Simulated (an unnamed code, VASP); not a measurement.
Two plane-wave programs on TaN

Contents of INCAR:

```
SYSTEM = TaN
  PREC = Accurate
  ENCUT = 520
  EDIFF = 1E-6
  ISMEAR = 0
  SIGMA = 0.05
  LREAL = .False.
  LASPH = .True.
  NELM = 150
  ALGO = Normal
  ISIF = 2
  LWAVE = .False.
  LCHARG = .False.
  ISPIN = 2
  MAGMOM = 0 0 0 0 0 0 0 0
  LORBIT = 11
  LMAXMIX = 4
  LDAU = .True.
  LDAUTYPE = 1
  LDAUL = 2 -1
  LDAUU = 2 0
  LDAUJ = 0.9 0
  LDAUPRINT = 1
  GGA = PE
  NBANDS = 46
```

The input KPOINTS:

```
Automatic mesh
0
Gamma
  7 7 4
  0 0 0
```

Contents of POSCAR:

```
TaN
1.0
    3.0480018400      0.0000000000      0.0000000000
   -3.0480018400      5.2792940600      0.0000000000
    0.0000000000      0.0000000000      4.9179997800
Ta N
4 4
Direct
    0.0000000000      0.0000000000      0.0000000000
    0.0000000000      0.0000000000      0.5000000000
    0.0000000000      0.5000000000      0.0000000000
    0.0000000000      0.5000000000      0.5000000000
    0.3333333333      0.3333333334      0.2500000000
    0.6666666667      0.1666666666      0.7500000000
    0.3333333333      0.8333333333      0.2500000000
    0.6666666667      0.6666666666      0.7500000000
```

Input for the unnamed code:

```yaml
crystal:
  lattice:
    - [3.04800184, 0.0, 0.0]
    - [-3.04800184, 5.27929406, 0.0]
    - [0.0, 0.0, 4.91799978]
  atoms:
    - { symbol: Ta, position: [0.0, 0.0, 0.0], spin: 0.3 }
    - { symbol: Ta, position: [0.0, 0.0, 0.5], spin: 0.3 }
    - { symbol: "N", position: [0.3333333333, 0.3333333334, 0.25] }
    - { symbol: "N", position: [0.6666666667, 0.1666666666, 0.75] }
    - { symbol: Ta, position: [0.0, 0.5, 0.0], spin: -0.3 }
    - { symbol: Ta, position: [0.0, 0.5, 0.5], spin: -0.3 }
    - { symbol: "N", position: [0.3333333333, 0.8333333333, 0.25] }
    - { symbol: "N", position: [0.6666666667, 0.6666666666, 0.75] }
basis:
  ecutwfc: 420
  ecutrho_ratio: 4
kpoints:
  mp_grid: { grid: [7, 7, 4] }
hamiltonian:
  xc: pbe
  hubbard:
    sites:
      - { site: 0, l: d, u: 2.0, j: 0.9, starting_ns: [{ spin: up, occupation_matrix: s0up }, { spin: down, occupation_matrix: s0down }] }
      - { site: 1, l: d, u: 2.0, j: 0.9, starting_ns: [{ spin: up, occupation_matrix: s1up }, { spin: down, occupation_matrix: s1down }] }
      - { site: 4, l: d, u: 2.0, j: 0.9, starting_ns: [{ spin: up, occupation_matrix: s4up }, { spin: down, occupation_matrix: s4down }] }
      - { site: 5, l: d, u: 2.0, j: 0.9, starting_ns: [{ spin: up, occupation_matrix: s5up }, { spin: down, occupation_matrix: s5down }] }
    occupation_matrices:
      s0up:
        matrix:
          - [0.02, 0.0, 0.0, 0.0, 0.0]
          - [0.0, 0.02, 0.0, 0.0, 0.0]
          - [0.0, 0.0, 0.97, 0.0, 0.0]
          - [0.0, 0.0, 0.0, 0.02, 0.0]
          - [0.0, 0.0, 0.0, 0.0, 0.02]
      s0down:
        matrix:
          - [0.02, 0.0, 0.0, 0.0, 0.0]
          - [0.0, 0.02, 0.0, 0.0, 0.0]
          - [0.0, 0.0, 0.02, 0.0, 0.0]
          - [0.0, 0.0, 0.0, 0.97, 0.0]
          - [0.0, 0.0, 0.0, 0.0, 0.02]
      s1up:
        matrix:
          - [0.97, 0.0, 0.0, 0.0, 0.0]
          - [0.0, 0.02, 0.0, 0.0, 0.0]
          - [0.0, 0.0, 0.02, 0.0, 0.0]
          - [0.0, 0.0, 0.0, 0.02, 0.0]
          - [0.0, 0.0, 0.0, 0.0, 0.02]
      s1down:
        matrix:
          - [0.02, 0.0, 0.0, 0.0, 0.0]
          - [0.0, 0.02, 0.0, 0.0, 0.0]
          - [0.0, 0.0, 0.02, 0.0, 0.0]
          - [0.0, 0.0, 0.0, 0.02, 0.0]
          - [0.0, 0.0, 0.0, 0.0, 0.97]
      s4up:
        matrix:
          - [0.02, 0.0, 0.0, 0.0, 0.0]
          - [0.0, 0.02, 0.0, 0.0, 0.0]
          - [0.0, 0.0, 0.97, 0.0, 0.0]
          - [0.0, 0.0, 0.0, 0.02, 0.0]
          - [0.0, 0.0, 0.0, 0.0, 0.02]
      s4down:
        matrix:
          - [0.02, 0.0, 0.0, 0.0, 0.0]
          - [0.0, 0.02, 0.0, 0.0, 0.0]
          - [0.0, 0.0, 0.02, 0.0, 0.0]
          - [0.0, 0.0, 0.0, 0.97, 0.0]
          - [0.0, 0.0, 0.0, 0.0, 0.02]
      s5up:
        matrix:
          - [0.97, 0.0, 0.0, 0.0, 0.0]
          - [0.0, 0.02, 0.0, 0.0, 0.0]
          - [0.0, 0.0, 0.02, 0.0, 0.0]
          - [0.0, 0.0, 0.0, 0.02, 0.0]
          - [0.0, 0.0, 0.0, 0.0, 0.02]
      s5down:
        matrix:
          - [0.02, 0.0, 0.0, 0.0, 0.0]
          - [0.0, 0.02, 0.0, 0.0, 0.0]
          - [0.0, 0.0, 0.02, 0.0, 0.0]
          - [0.0, 0.0, 0.0, 0.97, 0.0]
          - [0.0, 0.0, 0.0, 0.0, 0.02]
    ns_hold: until_converged
scf:
  occupations: { method: gaussian, width: 0.05 }
  lower_state_search: "off"
  max_iter: 150
output:
  forces: true
  stress: true
  eigenvalues: true
  populations: true
  hubbard:
    sites:
      - { site: 0, l: d }
      - { site: 1, l: d }
      - { site: 4, l: d }
      - { site: 5, l: d }
magnetization:
  spin_polarized: true
```

Alike in both runs: task single point; functional PBE; k mesh 7 × 7 × 4; occupations gaussian, width 0.05 eV; collinear spin; Hubbard terms Ta d U = 2.0 eV, J = 0.9 eV.

|  | VASP | unnamed code |
| --- | --- | --- |
| version | VASP 6.6.1 | unnamed code |
| potentials or method | VASP PAW PBE potentials, release 64 (Ta_pv, N) | scalar-relativistic, plane waves, PAW |
| plane-wave cutoff (eV) | 520 | 420 |
| valence electrons in the cell | 64 | 72 |

|  | VASP | unnamed code | unnamed code less VASP |
| --- | --- | --- | --- |
| gap on the k mesh at the Fermi level (eV) | none | none | - |
| rms of the force components (eV/Å) | 0.010 | 0.010 | -0.0003 |

The programs project onto different local orbitals, so the same U acts differently, and such runs can settle in different states. A gap of «none» marks a metal or a gap that the smearing closes. VASP's potentials hold 64 valence electrons a cell and the unnamed code's 72, so a difference there can come from the potentials and not from the codes. The unnamed code's warnings: filled band counts differ across k points, seeded moment not kept, specified occupation not kept, symmetry narrowed by occupation matrices.

Spin-orbit coupling is off throughout.

Run times:

|  | unnamed code | VASP |
| --- | --- | --- |
| wall time | 38 s | not given |
| run on | 4 threads | 1 core |
| processor | Arm Neoverse V2 | AMD EPYC 9R14 (Zen 4) |
| launch command | `dft run input.yaml --threads 4 --pin off --max-ram 6144MiB --backend cpu --events-out ev --progress --plain --runs-dir out` | `mpirun -np 1 vasp_std > vasp.out` |

Each run was timed once on a host shared with other jobs, which can slow it. A time includes anything else that the run computed. The unnamed code was a development build. These times show the scale of the cost.
